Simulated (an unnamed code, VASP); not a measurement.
# Two plane-wave programs on CaMn2Bi2

File INCAR:

```
SYSTEM = CaMn2Bi2
ALGO     = Normal         ! electronic algorithm
EDIFF    = 1E-7           ! SCF threshold, eV
ENCUT    = 520            ! plane-wave cutoff, eV
GGA      = PE             ! functional
ISIF     = 2              ! what is computed and relaxed
ISMEAR   = -1             ! smearing method
ISPIN    = 2              ! spin polarisation
LASPH    = .True.         ! aspherical terms in the spheres
LCHARG   = .False.        ! write CHGCAR
LMAXMIX  = 4              ! l up to which the mixer works
LORBIT   = 11             ! projections on sites
LREAL    = .False.        ! projectors in reciprocal space
LWAVE    = .False.        ! write WAVECAR
MAGMOM   = 0 2.8 -2.8 0 0 ! initial moments
NBANDS   = 45             ! bands
NELM     = 150            ! most SCF steps
PREC     = Accurate       ! precision mode
SIGMA    = 0.1            ! smearing width, eV
```

The input KPOINTS:

```
k-points
0
Gamma
  7 7 4
  0 0 0
```

Contents of POSCAR:

```
CaMn2Bi2
1.0
    4.6872624290      0.0000000000      0.0000000000
   -2.3436312145      4.0592879936      0.0000000000
    0.0000000000      0.0000000000      7.8304982950
Ca Mn Bi
1 2 2
Direct
    0.0000000000      0.0000000000      0.0000000000
    0.6666666667      0.3333333333      0.6207350000
    0.3333333333      0.6666666667      0.3792650000
    0.6666666667      0.3333333333      0.2488090000
    0.3333333333      0.6666666667      0.7511910000
```

Input for the unnamed code:

```yaml
crystal:
  lattice:
    - [4.6872624289644, 0.0, 0.0]
    - [-2.3436312144822, 4.059287993607384, 0.0]
    - [0.0, 0.0, 7.830498294970155]
  atoms:
    - { symbol: Ca, position: [0.0, 0.0, 0.0] }
    - { symbol: Mn, position: [0.6666666666666666, 0.3333333333333333, 0.620735], spin: 2.8 }
    - { symbol: Mn, position: [0.3333333333333333, 0.6666666666666666, 0.379265], spin: -2.8 }
    - { symbol: Bi, position: [0.6666666666666666, 0.3333333333333333, 0.248809] }
    - { symbol: Bi, position: [0.3333333333333333, 0.6666666666666666, 0.751191] }
basis:
  ecutwfc: 510.0
kpoints:
  mp_grid:
    grid: [7, 7, 4]
hamiltonian:
  xc: pbe
magnetization:
  spin_polarized: true
scf:
  occupations:
    method: fermi_dirac
```

Alike in both runs: task single point; functional PBE; k mesh 7 × 7 × 4; collinear spin.

|  | VASP | unnamed code |
| --- | --- | --- |
| version | VASP 6.6.1 | unnamed code |
| potentials or method | VASP PAW PBE potentials, release 64 (Ca_sv, Mn_pv, Bi_d), cutoff 520 eV | plane waves, PAW |
| occupations | fermi-dirac, width 0.1 eV | fermi-dirac |
| valence electrons in the cell | 66 | 70 |

|  | VASP | unnamed code | unnamed code less VASP |
| --- | --- | --- | --- |
| net moment per atom (μB) | 0.00 | 0.00 | 0.000 |
| size of the moment on the site where the two differ most (μB) | 4.08 | 4.17 | +0.089 |

Site moments also hang on the region over which each program counts them. VASP's potentials hold 66 valence electrons a cell and the unnamed code's 70, so a difference there can come from the potentials and not from the codes.

Spin-orbit coupling is off throughout.
